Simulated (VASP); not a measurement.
# CdTe (F-43m) in VASP: G0W0 quasiparticle levels with PBEsol

Aim: the G0W0 quasiparticle levels of CdTe with PBEsol.

Everything below comes from runs of VASP 6.6.1. Logs are shortened: lines on timing, memory, paths and dates and some standing lists are left out, and cuts for length are marked.

### 1 The cell of the first run

Symmetry: F-43m, No. 216, cubic system. The conventional cell has a = 6.560 Å, b = 6.560 Å, c = 6.560 Å, α = 90.00°, β = 90.00°, γ = 90.00°. Cd (site symmetry -43m) has 4 Te at 2.84 Å within 3.7 Å. Te (site symmetry -43m) has 4 Cd at 2.84 Å within 3.7 Å.

### 2 G0W0 quasiparticle levels, PBEsol

POSCAR reads:

```
CdTe
1.0
    0.0000000000      3.2799551159      3.2799551159
    3.2799551159      0.0000000000      3.2799551159
    3.2799551159      3.2799551159      0.0000000000
Cd Te
1 1
Direct
    0.0000000000      0.0000000000      0.0000000000
    0.2500000000      0.2500000000      0.2500000000
```

INCAR.step1 reads:

```
SYSTEM = CdTe
PREC = Accurate
ENCUT = 500
EDIFF = 1E-8
ISMEAR = 0
SIGMA = 0.01
LREAL = .False.
LASPH = .True.
NELM = 80
ALGO = Normal
LWAVE = .True.
LCHARG = .False.
GGA = PS
```

INCAR.step2 reads:

```
SYSTEM = CdTe
PREC = Accurate
ENCUT = 500
EDIFF = 1E-8
ISMEAR = 0
SIGMA = 0.01
LREAL = .False.
LASPH = .True.
NELM = 1
ALGO = Exact
LWAVE = .True.
LCHARG = .False.
GGA = PS
NBANDS = 49
LOPTICS = .True.
ISTART = 1
```

INCAR.step3 reads:

```
SYSTEM = CdTe
PREC = Accurate
ENCUT = 500
EDIFF = 1E-8
ISMEAR = 0
SIGMA = 0.01
LREAL = .False.
LASPH = .True.
ALGO = EVGW0
LWAVE = .False.
LCHARG = .False.
GGA = PS
NELMGW = 1
NBANDS = 49
ENCUTGW = 60
NOMEGA = 48
PRECFOCK = Fast
ISTART = 1
NBANDSGW = 17
```

KPOINTS reads:

```
Automatic mesh
0
Gamma
  4 4 4
  0 0 0
```

Potentials or basis: VASP PAW PBE potentials, release 64 (Cd_GW, Te_GW).

The run is started by

```sh
$ cat potpaw_PBE.64/Cd_GW/POTCAR potpaw_PBE.64/Te_GW/POTCAR > POTCAR
$ cp INCAR.step1 INCAR
$ mpirun -np 1 vasp_std > vasp.out
$ cp INCAR.step2 INCAR
$ mpirun -np 1 vasp_std > vasp.out
$ cp INCAR.step3 INCAR
$ mpirun -np 1 vasp_std > vasp.out
```

OUTCAR:

```text
SYSTEM = CdTe
   PREC = Accurate
   ENCUT = 500
   EDIFF = 1E-8
   ISMEAR = 0
   LREAL = .False.
   LASPH = .True.
   GGA = PS
   NELMGW = 1
   ENCUTGW = 60
   PRECFOCK = Fast
   ISTART = 1

 ion  position               nearest neighbor table
   1  0.000  0.000  0.000-   2 2.84   2 2.84   2 2.84   2 2.84
   2  0.250  0.250  0.250-   1 2.84   1 2.84   1 2.84   1 2.84

  LATTYP: Found a face centered cubic cell.
 ALAT       =     6.5599102318

  Lattice vectors:

 A1 = (   0.0000000000,   3.2799551159,   3.2799551159)
 A2 = (   3.2799551159,   0.0000000000,   3.2799551159)
 A3 = (   3.2799551159,   3.2799551159,   0.0000000000)

Analysis of symmetry for initial positions (statically):
=====================================================================
 Subroutine PRICEL returns:
 Original cell was already a primitive cell.

 Routine SETGRP: Setting up the symmetry group for a
 face centered cubic supercell.

 Subroutine GETGRP returns: Found 24 space group operations
 (whereof 24 operations were pure point group operations)
 out of a pool of 48 trial point group operations.

The static configuration has the point symmetry T_d .

Analysis of symmetry for dynamics (positions and initial velocities):
=====================================================================
 Subroutine PRICEL returns:
 Original cell was already a primitive cell.

 Routine SETGRP: Setting up the symmetry group for a
 face centered cubic supercell.

 Subroutine GETGRP returns: Found 24 space group operations
 (whereof 24 operations were pure point group operations)
 out of a pool of 48 trial point group operations.

The dynamic configuration has the point symmetry T_d .

 Subroutine INISYM returns: Found 24 space group operations
 (whereof 24 operations are pure point group operations),
 and found     1 'primitive' translations

----------------------------------------------------------------------------------------

                                     Primitive cell

  volume of cell :      70.5722
[... 45 lines left out ...]
            Coordinates               Weight
  0.000000  0.000000  0.000000      1.000000
  0.250000  0.000000  0.000000      8.000000
  0.500000  0.000000  0.000000      4.000000
  0.250000  0.250000  0.000000      6.000000
  0.500000  0.250000  0.000000     24.000000
 -0.250000  0.250000  0.000000     12.000000
  0.500000  0.500000  0.000000      3.000000
 -0.250000  0.500000  0.250000      6.000000
   k-points           NKPTS =      8   k-points in BZ     NKDIM =     64   number of bands    NBANDS=     49
   number of dos      NEDOS =    301   number of ions     NIONS =      2
   total plane-waves  NPLWV =  46656
   dimension x,y,z NGX =    36 NGY =   36 NGZ =   36
   dimension x,y,z NGXF=    72 NGYF=   72 NGZF=   72
   ions per type =               1   1
   NGX,Y,Z   is equivalent  to a cutoff of  12.90, 12.90, 12.90 a.u.
   NGXF,Y,Z  is equivalent  to a cutoff of  25.80, 25.80, 25.80 a.u.
 SYSTEM =  CdTe
   PREC   = accura    normal or accurate (medium, high low for compatibility)
   ISTART =      1    job   : 0-new  1-cont  2-samecut
   ICHARG =      0    charge: 1-file 2-atom 10-const
   ISPIN  =      1    spin polarized calculation?
   LNONCOLLINEAR =      F non collinear calculations
   LSORBIT =      F    spin-orbit coupling
   LASPH  =      T    aspherical Exc in radial PAW
   ENCUT  =  500.0 eV  36.75 Ry    6.06 a.u.   8.46  8.46  8.46*2*pi/ulx,y,z
   NELM   =     60;   NELMIN=  2; NELMDL=  0     # of ELM steps
   EDIFF  = 0.1E-07   stopping-criterion for ELM
   LREAL  =      F    real-space projection
   EDIFFG = 0.1E-06   stopping-criterion for IOM
   NSW    =      0    number of steps for IOM
   IBRION =     -1    ionic relax: 0-MD 1-quasi-New 2-CG
   NFREE  =      0    steps in history (QN), initial steepest desc. (CG)
   ISIF   =      0    stress and relaxation
   ISYM   =      3    0-nonsym 1-usesym 2-fastsym
   POTIM  = 0.5000    time-step for ionic-motion
   TEBEG  =    0.0;   TEEND  =   0.0 temperature during run
   PSTRESS=    0.0 pullay stress
   NELECT =      18.0000    total number of electrons
   NUPDOWN=      -1.0000    fix difference up-down
   EMIN   =  10.00;   EMAX   =-10.00  energy-range for DOS
   EFERMI =   0.00;   METHOD = LEGACY
   ISMEAR =     0;   SIGMA  =   0.01  broadening in eV -4-tet -1-fermi 0-gaus
   EFERMI_NEDOS =   21; number of points for ismear=-14 and -15
   IALGO  =     38    algorithm
   IMIX   =      4    mixing-type and parameters
     AMIX     =   0.40;   BMIX     =  1.00
     AMIX_MAG =   1.60;   BMIX_MAG =  1.00
  volume/ion in A,a.u.               =      35.29       238.12
  Fermi-wavevector in a.u.,A,eV,Ry     =   1.038216  1.961944 14.665621  1.077893
  Thomas-Fermi vector in A             =   2.172690
   LORBIT       =      0    0 simple, 1 ext, 2 COOP (PROOUT), +10 PAW based schemes
   GGA     = PS    functional components
   LHFCALC =     T    Hartree Fock is set to
   PRECFOCK=fast      Normal, Fast or Accurate (Low or Medium for compatibility)
   ENCUT4O =  -1.0   cutoff for four orbital integrals eV
   NKREDX  =     1    reduce k-point grid by
   NKREDY  =     1    reduce k-point grid by
   NKREDZ  =     1    reduce k-point grid by
   AEXX    =    1.0000 exact exchange contribution
   HFSCREEN=    0.0000 screening length (either q_TF or 0.3 A-1)
   HFSCREENC=   0.0000 screening length for correlation (either q_TF or 0.3 A-1)
   ENCUTFOCK=  -1.0 apply spherical cutoff to Coloumb kernel
   IVDW    =     0    specifies the selected vdW correction
   LEPSILON=     F    determine dielectric tensor
   LRPA    =     F    only Hartree local field effects (RPA)
   LRPAFORCE           =     F    calculate RPA forces
   ENCUTGW             =  60.0    cutoff for response function in eV
   ENCUTGWSOFT         =  48.0    soft cutoff for Coulomb kernel in GW response function in eV
   ENCUTLF             =  -1.0    cutoff for local field effects
   NELMGW              =     1    number of iterations in solving QP/BSE equation
   NELMHF              =     1    number of iterations in the inner HF iteration
   NKREDLFX            =     1    NKREDLFY  =   1   NKREDLFZ  =   1
 non-spin polarized calculation
 Gauss-broadening in eV      SIGMA  =   0.01
  energy-cutoff  :      500.00
  volume of cell :       70.57
 maximum number of plane-waves:      1812
 NGX is ok and might be reduce to    36
  NGX = 20; NGY = 20; NGZ = 20
   NGX = 17   NGY = 17   NGZ = 17
 maximum number of plane-waves:        80
 NGX is ok and might be reduce to    14

 QP shifts <psi_nk| G(iteration)W_0 |psi_nk>: iteration 1
 for sc-GW calculations column KS-energies equals QP-energies in previous step
 and V_xc(KS)=  KS-energies - (<T + V_ion + V_H > + <T+V_H+V_ion>^1  + <V_x>^1)

 k-point   1 :       0.0000    0.0000    0.0000
  band No.  KS-energies  QP-energies   sigma(KS)   V_xc(KS)     V^pw_x(r,r')   Z            occupation Imag(sigma)

      1      -8.1541      -8.0330     -10.8313     -11.0284     -17.1715       0.6141       2.0000       0.9805
      2      -5.3190      -6.4782     -16.9577     -15.2439     -22.9586       0.6764       2.0000       0.2557
      3      -5.3190      -6.4782     -16.9577     -15.2439     -22.9586       0.6764       2.0000       0.2557
      4      -5.3190      -6.4782     -16.9577     -15.2439     -22.9586       0.6764       2.0000       0.2557
      5      -5.0824      -6.3017     -17.2642     -15.4753     -23.1946       0.6816       2.0000       0.1975
      6      -5.0824      -6.3017     -17.2642     -15.4753     -23.1946       0.6816       2.0000       0.1975
[... 143 lines left out ...]
      3      -5.2016      -6.3801     -17.0842     -15.3519     -23.0664       0.6803       2.0000       0.2382
      4      -5.1091      -6.3199     -17.2297     -15.4504     -23.1765       0.6805       2.0000       0.2065
      5      -5.0812      -6.2927     -17.2407     -15.4601     -23.1780       0.6804       2.0000       0.1995
      6      -4.5607      -5.5331     -16.5641     -15.1484     -22.3648       0.6868       2.0000       0.2769
[... 9 lines left out ...]
     16      13.9038      14.6863      -8.7427      -9.8082      -4.0205       0.7344       0.0000      -0.5169
     17      14.2206      14.9456      -8.1129      -9.1082      -3.3117       0.7284       0.0000      -0.4682
```

OUTCAR.step1:

```text
SYSTEM = CdTe
   PREC = Accurate
   ENCUT = 500
   EDIFF = 1E-8
   ISMEAR = 0
   LREAL = .False.
   LASPH = .True.
[... 330 lines left out ...]
      0.00000      0.00000      0.00000        -0.000000     -0.000000     -0.000000
      1.63998      1.63998      1.63998         0.000000      0.000000      0.000000
 -----------------------------------------------------------------------------------
    total drift:                                0.000000      0.000000      0.000000

  FREE ENERGIE OF THE ION-ELECTRON SYSTEM (eV)
  ---------------------------------------------------
  free  energy   TOTEN  =        -5.4462845801 eV

  energy  without entropy=       -5.4462845801  energy(sigma->0) =       -5.44628458
```

OUTCAR.step2:

```text
SYSTEM = CdTe
   PREC = Accurate
   ENCUT = 500
   EDIFF = 1E-8
[... 730 lines left out ...]
  --------------------------------------------------------------------------------------------------------------
     0.00000    45.18018    45.18018    45.18018    -0.00000     0.00000     0.00000
     0.56036   -24.99272   -24.99272   -24.99272    -0.00000     0.00000     0.00000
     1.12071     0.90794     0.90794     0.90794    -0.00000     0.00000    -0.00000
     1.68107    13.15980    13.15980    13.15980    -0.00000     0.00000    -0.00000
     2.24142    11.44756    11.44756    11.44756    -0.00000     0.00000    -0.00000
     2.80178    -1.64339    -1.64339    -1.64339    -0.00000    -0.00000     0.00000
[... 92 lines left out ...]
    54.91483     0.86041     0.86041     0.86041     0.00000     0.00000    -0.00000
    55.47519     0.86431     0.86431     0.86431     0.00000     0.00000    -0.00000
```

It took 2.5 min on 1 thread of Intel Xeon Platinum 8488C (Sapphire Rapids), shared host; peak memory 0.86 GiB.

What came out:

* Band gap on the k mesh, mean-field level: 0.54 eV, direct
* Quasiparticle gap: 1.30 eV
* Least direct quasiparticle gap: 1.30 eV

Caveat: bands, screening cutoff and mesh are small and nothing is extrapolated, so the quasiparticle values aren't converged; spin-orbit coupling is left out, which moves the levels of the heavy elements.
